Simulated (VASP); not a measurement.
CaHBr:

```
CELL_PARAMETERS angstrom
3.83729 0.00000 0.00000
0.00000 3.83729 0.00000
0.00000 0.00000 8.27881
ATOMIC_POSITIONS crystal
Ca 0.00000 0.50000 0.15678
Ca 0.50000 0.00000 0.84322
H 0.50000 0.50000 0.00000
H 0.00000 0.00000 0.00000
Br 0.00000 0.50000 0.68084
Br 0.50000 0.00000 0.31916
```

* Program: VASP 6.6.1
* Task: relaxation of cell and atoms
* Functional: PBE
* Dispersion: D3(BJ)
* Potentials or basis: VASP PAW PBE potentials, release 64 (Ca_sv, H, Br)
* Cutoff: 600 eV
* k mesh: 6 × 6 × 4
* Occupations: gaussian, width 0.02 eV
* Spin: no spin polarisation

At the start: pressure -1.2 GPa; volume 20.32 Å³/atom.

How do energy, volume and symmetry change on relaxing?

Over 14 steps the energy falls by 5.0 meV/atom and the volume is 18.97 Å³/atom (-6.6 %); space group P4/nmm (No. 129, to 0.1 Å) before and after.

The path:
```
step  energy change (eV)  largest force (eV/Å)  pressure (GPa)  volume (Å³)
   1              0.0000                0.0565           -1.16       121.90
   2             -0.0126                0.0628           -0.34       119.34
   3             -0.0138                0.0829           -0.06       118.44
   4             -0.0139                0.0880            0.01       118.22
   5             -0.0152                0.0773            0.01       118.05
   6             -0.0182                0.0809           -0.01       117.51
   7             -0.0196                0.1963           -0.02       116.43
   8             -0.0199                0.1648           -0.02       116.73
   9             -0.0211                0.1545           -0.03       116.56
  10             -0.0243                0.1250           -0.05       116.06
  11             -0.0284                0.0704           -0.07       115.04
  12             -0.0284                0.0219           -0.04       112.97
  13             -0.0297                0.0226           -0.06       114.00
  14             -0.0299                0.0092            0.04       113.81
```

Final structure:
```yaml
crystal:
  lattice:
    - [3.83246, 0.00000, 0.00000]
    - [0.00000, 3.83246, 0.00000]
    - [0.00000, 0.00000, 7.74879]
  atoms:
    - { symbol: Ca, position: [0.00000, 0.50000, 0.16381] }
    - { symbol: Ca, position: [0.50000, 0.00000, 0.83619] }
    - { symbol: H, position: [0.50000, 0.50000, 0.00000] }
    - { symbol: H, position: [0.00000, 0.00000, 0.00000] }
    - { symbol: Br, position: [0.00000, 0.50000, 0.66841] }
    - { symbol: Br, position: [0.50000, 0.00000, 0.33159] }
```

Cost: the PBE+D3(BJ) cell relaxation behind this (6 atoms in its input) took 16 min on one MPI rank of AMD EPYC 9R45 (Zen 5). Command: `mpirun -np 1 vasp_std > vasp.out`. The host was shared, so the time is rough.
